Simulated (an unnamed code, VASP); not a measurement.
**Two plane-wave programs on SnS2**

POSCAR

```
SnS2
1.0
    3.6686266267      0.0000000000      0.0000000000
   -1.8343133133      3.1771238557      0.0000000000
    0.0000000000      0.0000000000      5.8096313574
Sn S
1 2
Direct
    0.0000000000      0.0000000000      0.0000000000
    0.3333333333      0.6666666667      0.2544694042
    0.6666666667      0.3333333333      0.7455305958
```

The input INCAR.step1:

```
ALGO = Normal
EDIFF = 1E-5
ENCUT = 400
GGA = PE
GGA_COMPAT = F
ISIF = 2
ISMEAR = 0
LASPH = T
LREAL = F
LWAVE = T
NBANDS = 20
NELM = 120
PREC = Accurate
SIGMA = 0.01
```

The input INCAR.step2:

```
AEXX = 0.25
ALGO = Normal
EDIFF = 1E-6
ENCUT = 400
GGA = PE
GGA_COMPAT = F
ISIF = 2
ISMEAR = 0
ISTART = 1
LASPH = T
LCHARG = T
LELF = T
LHFCALC = T
LREAL = F
LVHAR = T
LWAVE = F
NBANDS = 20
NELM = 120
PREC = Accurate
PRECFOCK = Normal
SIGMA = 0.01
```

Contents of KPOINTS:

```
k-points
0
Gamma
  6 6 4
```

Input for the unnamed code:

```yaml
crystal:
  lattice:
    - [3.6686266267, 0.0, 0.0]
    - [-1.8343133133, 3.1771238557, 0.0]
    - [0.0, 0.0, 5.8096313574]
  atoms:
    - { symbol: Sn, position: [0.0, 0.0, 0.0] }
    - { symbol: S, position: [0.3333333333, 0.6666666667, 0.2544694042] }
    - { symbol: S, position: [0.6666666667, 0.3333333333, 0.7455305958] }
basis:
  ecutwfc: 420
kpoints:
  mp_grid: { grid: [6, 6, 4] }
  band_path:
    path:
      - [0.0, 0.0, 0.0]
      - [0.5, 0.0, 0.0]
      - [0.3333333333, 0.3333333333, 0.0]
      - [0.0, 0.0, 0.5]
      - [0.5, 0.0, 0.5]
      - [0.3333333333, 0.3333333333, 0.5]
      - [-0.104167, 0.052083, 0.0]
      - [0.0, 0.450521, 0.322917]
    npoints: 1
hamiltonian:
  xc: pbe0
scf:
  occupations: { method: fixed }
  n_extra_bands: 4
output:
  eigenvalues: true
```

Alike in both runs: task single point; functional PBE0; k mesh 6 × 6 × 4; no spin polarisation.

```csv
,VASP,unnamed code
version,VASP 6.6.1,unnamed code
potentials or method,"VASP PAW PBE potentials, release 64 (Sn_d, S)","scalar-relativistic, plane waves, PAW"
plane-wave cutoff (eV),400,420
occupations,"gaussian, width 0.01 eV",fixed
valence electrons in the cell,26,26
```

The unnamed code gave:

```
gap on the k mesh at the Fermi level (eV) : 2.88
least direct gap on the mesh (eV)         : 3.32
```

Q: What did VASP give for the same quantities?

A: gap on the k mesh at the Fermi level (eV): 2.90; least direct gap on the mesh (eV): 3.38.

Cost of the runs:

- unnamed code: 63 s of wall time on 2 threads of an Arm Neoverse V2, started by `dft run input.yaml --threads 2 --pin off --max-ram 5120MiB --backend cpu --events-out ev --progress --plain --runs-dir out`.

Each run was timed once on a shared host, so it is rough. A run may also have computed things that aren't shown. The unnamed code was a development build. These times show the scale of the cost.
